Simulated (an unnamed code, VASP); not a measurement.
## One calculation of BN, two programs

```
B N
1.0
     1.25001    0.72169    3.18705
    -1.25001    0.72169    3.18705
     0.00000   -1.44338    3.18705
B N
1 1
Direct
  0.99977 0.99977 0.99977
  0.33266 0.33266 0.33266
```

Alike in both runs: functional PBEsol; dispersion D3(BJ); k mesh 15 × 15 × 15; occupations gaussian, width 0.02 eV; no spin polarisation.

The unnamed code relaxed the structure, and its values are those at the end. VASP's run is a single point on that final structure, the one shown.

|  | VASP | unnamed code |
| --- | --- | --- |
| version | VASP 6.6.1 | unnamed code |
| potentials or method | VASP PAW PBE potentials, release 64 (B, N) | scalar-relativistic, plane waves, PAW |
| plane-wave cutoff (eV) | 520 | 420 |
| valence electrons in the cell | 8 | 8 |

The unnamed code gave:

```
gap on the k mesh at the Fermi level (eV) : 4.04
least direct gap on the mesh (eV)         : 4.66
pressure (GPa)                            : 0.0
```

Task: Estimate VASP's values.

Result: gap on the k mesh at the Fermi level (eV): 4.03; least direct gap on the mesh (eV): 4.66; pressure (GPa): 0.3.

VASP's potentials were made for PBE, not for PBEsol.

Time and hardware:

- unnamed code: 36 s of wall time on 1 thread of an Intel Xeon 6975P-C (Granite Rapids), started by `dft run input.yaml --threads 1 --pin off --max-ram 3072MiB --backend cpu --events-out ev --progress --plain --runs-dir out`.

Each time is that of a single run on a host shared with other jobs, which can slow it. The unnamed code's time covers its whole relaxation, of 12 steps. The unnamed code was a development build.
